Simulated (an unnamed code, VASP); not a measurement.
## Ti: VASP beside the unnamed code

POSCAR

```
Ti
1.0
   -1.6410000000      1.6410000000      1.6163850000
    1.6410000000     -1.6410000000      1.6163850000
    1.6410000000      1.6410000000     -1.6163850000
Ti
1
Direct
    0.0000000000      0.0000000000      0.0000000000
```

File INCAR.step1:

```
SYSTEM = Ti
ALGO = Normal
EDIFF = 1E-4
ENCUT = 520
GGA = PE
ISMEAR = 0
LASPH = .True.
LCHARG = .False.
LREAL = .False.
LWAVE = .True.
NBANDS = 12
NELM = 100
PREC = Accurate
SIGMA = 0.15
```

Contents of INCAR.step2:

```
SYSTEM = Ti
ALGO = Normal
EDIFF = 1E-7
ENCUT = 520
ISIF = 2
ISMEAR = 0
ISTART = 1
LASPH = .True.
LCHARG = .True.
LELF = .True.
LMIXTAU = .True.
LREAL = .False.
LVHAR = .True.
LWAVE = .False.
METAGGA = R2SCAN
NBANDS = 12
NELM = 100
PREC = Accurate
SIGMA = 0.15
```

The input KPOINTS:

```
k-points
0
Gamma
  20 20 20
  0 0 0
```

Input for the unnamed code:

```yaml
crystal:
  lattice:
    - [-1.641, 1.641, 1.616385]
    - [1.641, -1.641, 1.616385]
    - [1.641, 1.641, -1.616385]
  atoms:
    - { symbol: Ti, position: [0.0, 0.0, 0.0] }
basis:
  ecutwfc: 500
kpoints:
  mp_grid: { grid: [20, 20, 20] }
hamiltonian:
  xc: r2scan
scf:
  occupations: { method: gaussian, width: 0.15 }
output:
  forces: true
  stress: true
  eigenvalues: true
```

Change from the starting cell: strain +0.000 along x and y, -0.015 along z, atoms carried along.

Alike in both runs: task single point; functional r2SCAN; k mesh 20 × 20 × 20; occupations gaussian, width 0.15 eV; no spin polarisation.

|  | VASP | unnamed code |
| --- | --- | --- |
| version | VASP 6.6.1 | unnamed code |
| potentials or method | VASP PAW PBE potentials, release 64 (Ti_sv) | scalar-relativistic, plane waves, PAW |
| plane-wave cutoff (eV) | 520 | 500 |
| valence electrons in the cell | 12 | 12 |

VASP gave:

| Item | Value |
| --- | --- |
| gap on the k mesh at the Fermi level (eV) | none |
| pressure (GPa) | -0.8 |
| traceless stress, the component that is largest in VASP (GPa) | -0.41 |

Problem. Estimate the unnamed code's values.

Solution. gap on the k mesh at the Fermi level (eV): none; pressure (GPa): -1.2; traceless stress, the component that is largest in VASP (GPa): -0.41.

VASP's potentials were made for PBE, not for r2SCAN. A gap of «none» marks a metal or a gap that the smearing closes. The functional is the same, so the differences come from potentials, cutoffs and numerics.

Run times:

|  | VASP | unnamed code |
| --- | --- | --- |
| wall time | not given | 11 s |
| run on | 1 core | 1 thread |
| processor | AMD EPYC 7R43 (Zen 3) | AMD EPYC 7R43 (Zen 3) |
| launch command | `mpirun -np 1 vasp_std > vasp.out` | `dft run input.yaml --threads 1 --pin off --max-ram 2560MiB --backend cpu --events-out ev --progress --plain --runs-dir out` |

Each run was timed once on a shared host, so it is rough. A run may also have computed things that aren't shown. The unnamed code was a development build. These times show the scale of the cost.
